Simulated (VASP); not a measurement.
Write the native input for VASP 6.6.1 that does the following.

| Quantity | Value |
| --- | --- |
| Task | single point |
| Functional | PBE |
| Potentials or basis | VASP PAW PBE potentials, release 64 (Zn, O) |
| Cutoff | 600 eV |
| k mesh | 8 × 8 × 5 |
| Occupations | fermi-dirac, width 0.05 eV |
| Spin | no spin polarisation |
| Dipole correction | no |
| Further INCAR settings | ALGO = Normal; EDIFF = 1e-06; NBANDS = 26 |

The structure of ZnO lies in POSCAR:

```
ZnO
1.0
    3.2048979100      0.0000000000      0.0000000000
   -1.6024489600      2.7755230100      0.0000000000
    0.0000000000      0.0000000000      5.1216000000
Zn O
2 2
Direct
    0.3333333300      0.6666666700      0.0000000000
    0.6666666700      0.3333333300      0.5000000000
    0.3333333300      0.6666666700      0.3833000000
    0.6666666700      0.3333333300      0.8833000000
```

These files were run (other wordings do the same):

INCAR

```
  ALGO = Normal
  EDIFF = 1E-6
  ENCUT = 600
  GGA = PE
  GGA_COMPAT = False
  ISIF = 2
  ISMEAR = -1
  LASPH = True
  LCHARG = False
  LREAL = False
  LWAVE = False
  NBANDS = 26
  NELM = 120
  PREC = Accurate
  SIGMA = 0.05
```

KPOINTS

```
k-points
0
Gamma
  8 8 5
```

Potentials or basis: VASP PAW PBE potentials, release 64 (Zn, O).

Command:

```console
$ cat potpaw_PBE.64/Zn/POTCAR potpaw_PBE.64/O/POTCAR > POTCAR
$ mpirun -np 1 vasp_std > vasp.out
```

Results of the run:

| Item | Value |
| --- | --- |
| Pressure | 13.2 GPa |
| Largest force | 0.055 eV/Å |
| Band gap on the k mesh | 0.86 eV |

Caveat: the cell stands under pressure.

Wall time 33 s on 1 thread of Intel(R) Xeon(R) Platinum 8488C (Sapphire Rapids), on a shared host, peak memory 0.19 GiB.
